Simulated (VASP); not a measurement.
# Ti (Im-3m) in VASP: a series of runs

Ti is run at these levels: LDA; tasks: relaxation of cell and atoms.

Program: VASP 6.6.1. These are calculated values, not measurements. Logs are shortened: lines on timing, memory, paths and dates and some standing lists are left out, and cuts for length are marked.

### 1 The cell of the first run

It takes space group Im-3m (No. 229, cubic). Conventional cell: a = 3.282 Å, b = 3.282 Å, c = 3.282 Å, α = 90.00°, β = 90.00°, γ = 90.00°. Ti (site symmetry m-3m) has 14 Ti at 2.84 to 3.28 Å within 3.7 Å.

This isn't the form of Ti at room conditions, which is hcp.

### 2 Relaxation of cell and atoms, LDA, target pressure 10 GPa, at which the enthalpy is minimised

INCAR

```
SYSTEM = Ti
PREC     = Accurate       ! precision mode
ENCUT    = 500            ! plane-wave cutoff, eV
EDIFF    = 1E-7           ! SCF threshold, eV
ISMEAR   = -1             ! smearing method
SIGMA    = 0.1            ! smearing width, eV
LREAL    = .FALSE.        ! projectors in reciprocal space
LASPH    = .TRUE.         ! aspherical terms in the spheres
NELM     = 120            ! most SCF steps
ALGO     = Normal         ! electronic algorithm
ISIF     = 3              ! what is computed and relaxed
LWAVE    = .FALSE.        ! write WAVECAR
LCHARG   = .FALSE.        ! write CHGCAR
GGA      = CA             ! functional
IBRION   = 2              ! ionic algorithm
NSW      = 80             ! ionic steps
EDIFFG   = -0.01          ! ionic threshold
PSTRESS  = 100.0        
GGA_COMPAT= .FALSE.      
NELMIN   = 4
```

KPOINTS

```
Automatic mesh
0
G
  10 10 10
  0 0 0
```

POSCAR

```
Ti
1.0
    2.8422950000      0.0000000000      0.0000000000
   -0.9474316370      2.6797414353      0.0000000000
   -0.9474316370     -1.3398706547      2.3207241949
Ti
1
Direct
    0.0000000000      0.0000000000      0.0000000000
```

Potentials or basis: VASP PAW LDA potentials, release 64 (Ti_sv).

Launch:

```bash
cat potpaw_LDA.64/Ti_sv/POTCAR > POTCAR
mpirun -np 1 vasp_std > vasp.out
```

OUTCAR:

```text
SYSTEM = Ti
   PREC = Accurate
   ENCUT = 500
   EDIFF = 1E-7
   ISMEAR = -1
   LREAL = .FALSE.
   LASPH = .TRUE.
   NELM = 120
   ISIF = 3
   GGA = CA
   IBRION = 2
   NSW = 80
   EDIFFG = -0.01
   PSTRESS = 100.0
   NELMIN = 4

 ion  position               nearest neighbor table
   1  0.000  0.000  0.000-

  LATTYP: Found a body centered cubic cell.
 ALAT       =     3.2819995667

  Lattice vectors:

 A1 = (   2.8422950000,   0.0000000000,   0.0000000000)
 A2 = (  -0.9474316370,   2.6797414353,   0.0000000000)
 A3 = (  -0.9474316370,  -1.3398706547,   2.3207241949)

Analysis of symmetry for initial positions (statically):
=====================================================================
 Subroutine PRICEL returns:
 Original cell was already a primitive cell.

 Routine SETGRP: Setting up the symmetry group for a
 body centered cubic supercell.

 Subroutine GETGRP returns: Found 48 space group operations
 (whereof 48 operations were pure point group operations)
 out of a pool of 48 trial point group operations.

The static configuration has the point symmetry O_h .

Analysis of symmetry for dynamics (positions and initial velocities):
=====================================================================
 Subroutine PRICEL returns:
 Original cell was already a primitive cell.

 Routine SETGRP: Setting up the symmetry group for a
 body centered cubic supercell.

 Subroutine GETGRP returns: Found 48 space group operations
 (whereof 48 operations were pure point group operations)
 out of a pool of 48 trial point group operations.

The dynamic configuration has the point symmetry O_h .

 Subroutine INISYM returns: Found 48 space group operations
 (whereof 48 operations are pure point group operations),
 and found     1 'primitive' translations

----------------------------------------------------------------------------------------

                                     Primitive cell

  volume of cell :      17.6761

  direct lattice vectors                    reciprocal lattice vectors
     2.842295000  0.000000000  0.000000000     0.351828364  0.124390107  0.215449978
    -0.947431637  2.679741435  0.000000000     0.000000000  0.373170332  0.215449978
    -0.947431637 -1.339870655  2.320724195     0.000000000  0.000000000  0.430899976

  length of vectors
     2.842295000  2.842295000  2.842295000     0.430899976  0.430899976  0.430899976

  position of ions in fractional coordinates (direct lattice)
     0.000000000  0.000000000  0.000000000

  ion indices of the primitive-cell ions
   primitive index   ion index
                 1           1

----------------------------------------------------------------------------------------

 KPOINTS: Automatic mesh

Automatic generation of k-mesh.
 Grid dimensions read from file:
 generate k-points for:   10   10   10

 Generating k-lattice:

  Cartesian coordinates                     Fractional coordinates (reciprocal lattice)
     0.035182836  0.012439011  0.021544998     0.100000000  0.000000000 -0.000000000
     0.000000000  0.037317033  0.021544998     0.000000000  0.100000000  0.000000000
     0.000000000  0.000000000  0.043089998     0.000000000  0.000000000  0.100000000

  Length of vectors
     0.043089998  0.043089998  0.043089998

  Shift w.r.t. Gamma in fractional coordinates (k-lattice)
     0.000000000  0.000000000  0.000000000

 Subroutine IBZKPT returns following result:
 ===========================================

 Found     47 irreducible k-points:

 Following reciprocal coordinates:
            Coordinates               Weight
  0.000000  0.000000  0.000000      1.000000
  0.100000 -0.000000  0.000000     12.000000
  0.200000 -0.000000  0.000000     12.000000
  0.300000  0.000000  0.000000     12.000000
  0.400000 -0.000000  0.000000     12.000000
  0.500000  0.000000  0.000000      6.000000
[... 16 lines left out ...]
  0.300000  0.300000  0.100000      8.000000
 -0.300000  0.300000  0.100000     24.000000
 [... further k-points ...]
   k-points           NKPTS =     47   k-points in BZ     NKDIM =     47   number of bands    NBANDS=     10
   number of dos      NEDOS =    301   number of ions     NIONS =      1
   total plane-waves  NPLWV =  13824
   dimension x,y,z NGX =    24 NGY =   24 NGZ =   24
   dimension x,y,z NGXF=    48 NGYF=   48 NGZF=   48
   ions per type =               1
   NGX,Y,Z   is equivalent  to a cutoff of  14.04, 14.04, 14.04 a.u.
   NGXF,Y,Z  is equivalent  to a cutoff of  28.08, 28.08, 28.08 a.u.
 SYSTEM =  Ti
   PREC   = accura    normal or accurate (medium, high low for compatibility)
   ISTART =      0    job   : 0-new  1-cont  2-samecut
   ICHARG =      2    charge: 1-file 2-atom 10-const
   ISPIN  =      1    spin polarized calculation?
   LNONCOLLINEAR =      F non collinear calculations
   LSORBIT =      F    spin-orbit coupling
   LASPH  =      T    aspherical Exc in radial PAW
   ENCUT  =  500.0 eV  36.75 Ry    6.06 a.u.   5.18  5.18  5.18*2*pi/ulx,y,z
   NELM   =    120;   NELMIN=  4; NELMDL= -5     # of ELM steps
   EDIFF  = 0.1E-06   stopping-criterion for ELM
   LREAL  =      F    real-space projection
   EDIFFG = -.1E-01   stopping-criterion for IOM
   NSW    =     80    number of steps for IOM
   IBRION =      2    ionic relax: 0-MD 1-quasi-New 2-CG
   NFREE  =      1    steps in history (QN), initial steepest desc. (CG)
   ISIF   =      3    stress and relaxation
   ISYM   =      2    0-nonsym 1-usesym 2-fastsym
   POTIM  = 0.5000    time-step for ionic-motion
   TEBEG  =    0.0;   TEEND  =   0.0 temperature during run
   PSTRESS=  100.0 pullay stress
   NELECT =      12.0000    total number of electrons
   NUPDOWN=      -1.0000    fix difference up-down
   EMIN   =  10.00;   EMAX   =-10.00  energy-range for DOS
   EFERMI =   0.00;   METHOD = LEGACY
   ISMEAR =    -1;   SIGMA  =   0.10  broadening in eV -4-tet -1-fermi 0-gaus
   EFERMI_NEDOS =   21; number of points for ismear=-14 and -15
   IALGO  =     38    algorithm
   IMIX   =      4    mixing-type and parameters
     AMIX     =   0.40;   BMIX     =  1.00
     AMIX_MAG =   1.60;   BMIX_MAG =  1.00
  volume/ion in A,a.u.               =      17.68       119.28
  Fermi-wavevector in a.u.,A,eV,Ry     =   1.438821  2.718977 28.166855  2.070205
  Thomas-Fermi vector in A             =   2.557745
   LORBIT       =      0    0 simple, 1 ext, 2 COOP (PROOUT), +10 PAW based schemes
   GGA     = CA    functional components
   LHFCALC =     F    Hartree Fock is set to
   AEXX    =    0.0000 exact exchange contribution
   IVDW    =     0    specifies the selected vdW correction
   LEPSILON=     F    determine dielectric tensor
   LRPA    =     F    only Hartree local field effects (RPA)
 conjugate gradient relaxation of ions
 non-spin polarized calculation
  energy-cutoff  :      500.00
  volume of cell :       17.68
 maximum number of plane-waves:       466
 NGX is ok and might be reduce to    24

--------------------------------------- Ionic step        1  -------------------------------------------

 number of electron      12.0000001 magnetization

 Free energy of the ion-electron system (eV)
  ---------------------------------------------------
  ext. energy  EPLUGINS =         0.00000000
  ---------------------------------------------------
  free energy    TOTEN  =        -8.43193751 eV

  energy without entropy =       -8.35326947  energy(sigma->0) =       -8.39260349

------------------------ aborting loop because EDIFF is reached ----------------------------------------

  FORCE on cell =-STRESS in cart. coord.  units (eV):
  Direction    XX          YY          ZZ          XY          YZ          ZX
  --------------------------------------------------------------------------------------
  -------------------------------------------------------------------------------------
  Total       -1.1577789     -1.1577790     -1.1577790     -0.0000000     -0.0000000     -0.0000000
  in kB     -104.9423194   -104.9423202   -104.9423235     -0.0000012     -0.0000028     -0.0000020
  external PRESSURE =    -204.9423210 kB  Pullay stress =     100.0000000 kB
[... 22 lines left out ...]
  enthalpy is  TOTEN    =        -7.3286848307 eV   P V=        1.1032526779

--------------------------------------- Ionic step        2  -------------------------------------------

 number of electron      12.0000002 magnetization

 E-fermi :  11.7532     XC(G=0): -13.4408

 val. band max:       11.7484949208   @ k =  -0.2000   0.3000   0.1000
 cond. band min:      11.7676947511   @ k =   0.2000   0.2000   0.0000
 fundamental gap:      0.0191998304
 Fermi energy:        11.7532138216

 k-point     1 :       0.0000    0.0000    0.0000
  band No.  band energies     occupation
      1     -43.6651      2.00000
      2     -19.1831      2.00000
      3     -19.1831      2.00000
      4     -19.1831      2.00000
      5       5.4522      2.00000
      6      12.9151      0.00002
      7      12.9151      0.00002
      8      12.9151      0.00002
      9      15.5351      0.00000
     10      15.5351      0.00000
[... 370 lines left out ...]
  enthalpy is  TOTEN    =        -7.5425874863 eV   P V=        0.9216773538

--------------------------------------- Ionic step        4  -------------------------------------------

 number of electron      11.9999998 magnetization

 Free energy of the ion-electron system (eV)
  ---------------------------------------------------
  ext. energy  EPLUGINS =         0.00000000
  ---------------------------------------------------
  free energy    TOTEN  =        -8.46094331 eV

  energy without entropy =       -8.40265076  energy(sigma->0) =       -8.43179704

 E-fermi :   9.6976     XC(G=0): -12.5947

 val. band max:        9.5813532703   @ k =   0.3000   0.0000   0.0000
 cond. band min:       9.7176330233   @ k =   0.2000   0.2000   0.0000
 fundamental gap:      0.1362797530
 Fermi energy:         9.6975552831

 k-point     1 :       0.0000    0.0000    0.0000
  band No.  band energies     occupation
      1     -45.8620      2.00000
      2     -21.8206      2.00000
      3     -21.8206      2.00000
      4     -21.8206      2.00000
      5       3.5238      2.00000
      6      10.7723      0.00004
      7      10.7723      0.00004
      8      10.7723      0.00004
      9      12.9438      0.00000
     10      12.9438      0.00000
[... 327 lines left out ...]
  FREE ENERGIE OF THE ION-ELECTRON SYSTEM (eV)
  ---------------------------------------------------
  free  energy   TOTEN  =        -8.4609433134 eV

  energy  without entropy=       -8.4026507646  energy(sigma->0) =       -8.43179704

  enthalpy is  TOTEN    =        -7.5427017273 eV   P V=        0.9182415861

 reached required accuracy - stopping structural energy minimisation
```

It took 44 s on 1 thread of AMD EPYC 7R43 (Zen 3), shared host; peak memory 0.11 GiB.

Results:

```yaml
Free_energy: -8.4609 eV
Relaxed_volume: 14.71 Å³/atom
Relaxed_cell: a = 2.674 Å, b = 2.674 Å, c = 2.674 Å, α = 109.47°, β = 109.47°, γ = 109.47°
Space_group_after_relaxing_to_0.1_Å: Im-3m (No. 229)
Energy_change_on_relaxing_the_run_minimises_the_enthalpy: -29.0 meV/atom
Ionic_steps: 4
Pressure_after_relaxing: 9.9 GPa
Band_gap_on_the_k_mesh: zero (bands 6 and 7 overlap by 1.80 eV)
```

The path:
| step | energy change (eV) | largest force (eV/Å) | pressure (GPa) | volume (Å³) |
| --- | --- | --- | --- | --- |
| 1 | 0.0000 | 0.0000 | -10.49 | 17.68 |
| 2 | 0.2938 | 0.0000 | 40.01 | 12.50 |
| 3 | -0.0323 | 0.0000 | 9.40 | 14.77 |
| 4 | -0.0290 | 0.0000 | 9.93 | 14.71 |

Final structure:
```xyz
1
Lattice="2.6736 0.0000 0.0000 -0.8912 2.5207 0.0000 -0.8912 -1.2603 2.1830" Properties=species:S:1:pos:R:3 pbc="T T T"
Ti    2.6736    0.0000    0.0000
```

Levels at points of the mesh, in eV from the Fermi level:
| k point | band 2 | band 3 | band 4 | band 5 | band 6 | band 7 | band 8 | band 9 | band 10 |
| --- | --- | --- | --- | --- | --- | --- | --- | --- | --- |
| (0.00, 0.00, 0.00) | -31.52 | -31.52 | -31.52 | -6.17 | 1.07 | 1.07 | 1.07 | 3.25 | 3.25 |
| (0.50, 0.00, 0.00) | -32.69 | -31.87 | -31.53 | -2.90 | -0.65 | 1.87 | 3.27 | 3.70 | 5.23 |
| (0.50, 0.50, 0.50) | -32.30 | -32.30 | -32.30 | -2.74 | -2.74 | 4.77 | 4.77 | 4.77 | 9.87 |

Caveat: the cell is relaxed towards a set pressure, so the run minimises the enthalpy, not the energy; the volume moved by over 15 % at a fixed basis, so the end points are rough.

### 3 Relaxation of cell and atoms, LDA, target pressure 20 GPa, at which the enthalpy is minimised

INCAR

```
SYSTEM = Ti
ALGO = Normal ; EDIFF = 1E-7
EDIFFG = -0.01 ; ENCUT = 500
GGA = CA ; GGA_COMPAT = .FALSE.
IBRION = 2 ; ISIF = 3
ISMEAR = -1 ; LASPH = .TRUE.
LCHARG = .FALSE. ; LREAL = .FALSE.
LWAVE = .FALSE. ; NELM = 120
NELMIN = 4 ; NSW = 80
PREC = Accurate ; PSTRESS = 200.0
SIGMA = 0.1
```

KPOINTS

```
k-points
0
G
  10 10 10
  0 0 0
```

POSCAR is that of step 2.

Potentials or basis: VASP PAW LDA potentials, release 64 (Ti_sv).

Launch:

```bash
cat potpaw_LDA.64/Ti_sv/POTCAR > POTCAR
mpirun -np 1 vasp_std > vasp.out
```

Run time: 67 s. Hardware: 1 thread of AMD EPYC 7R43 (Zen 3), shared host; peak memory 0.11 GiB.

It converged, with:

```yaml
Free_energy: -8.3775 eV
Relaxed_volume: 13.81 Å³/atom
Relaxed_cell: a = 2.618 Å, b = 2.618 Å, c = 2.618 Å, α = 109.47°, β = 109.47°, γ = 109.47°
Space_group_after_relaxing_to_0.1_Å: Im-3m (No. 229)
Energy_change_on_relaxing_the_run_minimises_the_enthalpy: +54.4 meV/atom
Ionic_steps: 7
Pressure_after_relaxing: 20.0 GPa
Band_gap_on_the_k_mesh: zero (bands 6 and 7 overlap by 1.76 eV)
```

The path:
| step | energy change (eV) | largest force (eV/Å) | pressure (GPa) | volume (Å³) |
| --- | --- | --- | --- | --- |
| 1 | 0.0000 | 0.0000 | -10.49 | 17.68 |
| 2 | 1.1406 | 0.0000 | 94.12 | 10.39 |
| 3 | 0.0285 | 0.0000 | 17.28 | 14.03 |
| 4 | 0.0501 | 0.0000 | 19.56 | 13.84 |
| 5 | 0.0589 | 0.0000 | 20.44 | 13.77 |
| 6 | 0.0504 | 0.0000 | 19.60 | 13.84 |
| 7 | 0.0544 | 0.0000 | 20.00 | 13.81 |

Final structure:
```
Ti
1.0
     2.61761    0.00000    0.00000
    -0.87254    2.46791    0.00000
    -0.87254   -1.23395    2.13727
Ti
1
Direct
  0.00000 0.00000 0.00000
```

Levels at points of the mesh, in eV from the Fermi level:
```tsv
k point	band 4	band 5	band 6	band 7	band 8	band 9
(0.00, 0.00, 0.00)	-31.30	-6.26	1.11	1.11	1.11	3.45
(0.50, 0.00, 0.00)	-31.32	-3.10	-0.76	2.18	3.50	3.96
(0.50, 0.50, 0.50)	-32.24	-3.04	-3.04	5.13	5.13	5.13
```

Caveat: the cell is relaxed towards a set pressure, so the run minimises the enthalpy, not the energy; the volume moved by over 15 % at a fixed basis, so the end points are rough. Zero-point motion and thermal expansion aren't in these numbers.

### 4 Relaxation of cell and atoms, LDA, target pressure 30 GPa, at which the enthalpy is minimised

INCAR

```
SYSTEM = Ti
  PREC = Accurate
  ENCUT = 500
  EDIFF = 1E-7
  ISMEAR = -1
  SIGMA = 0.1
  LREAL = .False.
  LASPH = .True.
  NELM = 120
  ALGO = Normal
  ISIF = 3
  LWAVE = .False.
  LCHARG = .False.
  IBRION = 2
  NSW = 80
  EDIFFG = -0.01
  PSTRESS = 300.0
  GGA_COMPAT = .False.
  NELMIN = 4
```

KPOINTS

```
regular mesh
0
Gamma
  10 10 10
  0 0 0
```

POSCAR is that of step 3.

Launch:

```bash
cat potpaw_LDA.64/Ti_sv/POTCAR > POTCAR
mpirun -np 1 vasp_std > vasp.out
```

It took 54 s on 1 thread of AMD EPYC 7R43 (Zen 3), shared host; peak memory 0.11 GiB.

Results (log left out):

* Free energy: -8.2660 eV
* Relaxed volume: 13.09 Å³/atom
* Relaxed cell: a = 2.571 Å, b = 2.571 Å, c = 2.571 Å, α = 109.47°, β = 109.47°, γ = 109.47°
* Space group after relaxing (to 0.1 Å): Im-3m (No. 229)
* Energy change on relaxing (the run minimises the enthalpy): +165.9 meV/atom
* Ionic steps: 5
* Pressure after relaxing: 30.0 GPa
* Band gap on the k mesh: zero (bands 6 and 7 overlap by 1.71 eV)

The path:
```
step  energy change (eV)  largest force (eV/Å)  pressure (GPa)  volume (Å³)
   1              0.0000                0.0000          -10.49        17.68
   2              2.6987                0.0000          184.08         8.53
   3              0.0860                0.0000           23.04        13.57
   4              0.1482                0.0000           28.53        13.18
   5              0.1659                0.0000           30.02        13.09
```

Final structure:
```yaml
crystal:
  lattice:
    - [2.57133, 0.00000, 0.00000]
    - [-0.85711, 2.42427, 0.00000]
    - [-0.85711, -1.21213, 2.09948]
  atoms:
    - { symbol: Ti, position: [0.00000, 0.00000, 0.00000] }
```

Levels at points of the mesh, in eV from the Fermi level:
| k point | band 2 | band 3 | band 4 | band 5 | band 6 | band 7 | band 8 | band 9 | band 10 |
| --- | --- | --- | --- | --- | --- | --- | --- | --- | --- |
| (0.00, 0.00, 0.00) | -31.11 | -31.11 | -31.11 | -6.29 | 1.14 | 1.14 | 1.14 | 3.62 | 3.62 |
| (0.50, 0.00, 0.00) | -32.76 | -31.60 | -31.13 | -3.27 | -0.86 | 2.50 | 3.70 | 4.19 | 5.99 |
| (0.50, 0.50, 0.50) | -32.19 | -32.19 | -32.19 | -3.30 | -3.30 | 5.45 | 5.45 | 5.45 | 11.11 |

Caveat: the cell is relaxed towards a set pressure, so the run minimises the enthalpy, not the energy; the volume moved by over 15 % at a fixed basis, so the end points are rough. LDA usually gives volumes a few per cent too small.

### 5 The runs side by side

| cell | gap on the mesh (eV) | pressure (GPa) |
| --- | --- | --- |
| relaxed to 10 GPa | none | 9.9 |
| relaxed to 20 GPa | none | 20.0 |
| relaxed to 30 GPa | none | 30.0 |

Alike in all rows: task relaxation of cell and atoms; level LDA; potentials or basis VASP PAW LDA potentials, release 64 (Ti_sv); no spin polarisation; k mesh 10 × 10 × 10; cutoff (eV) 500; smearing fermi-dirac 0.1 eV.

Caveats: the cell is relaxed towards a set pressure, so the run minimises the enthalpy, not the energy; the volume moved by over 15 % at a fixed basis, so the end points are rough.

Total energies depend on the potentials used, so only differences within one code and one set of settings carry meaning.

The gap in the log of VASP goes by the Fermi energy; the results here count the filled bands.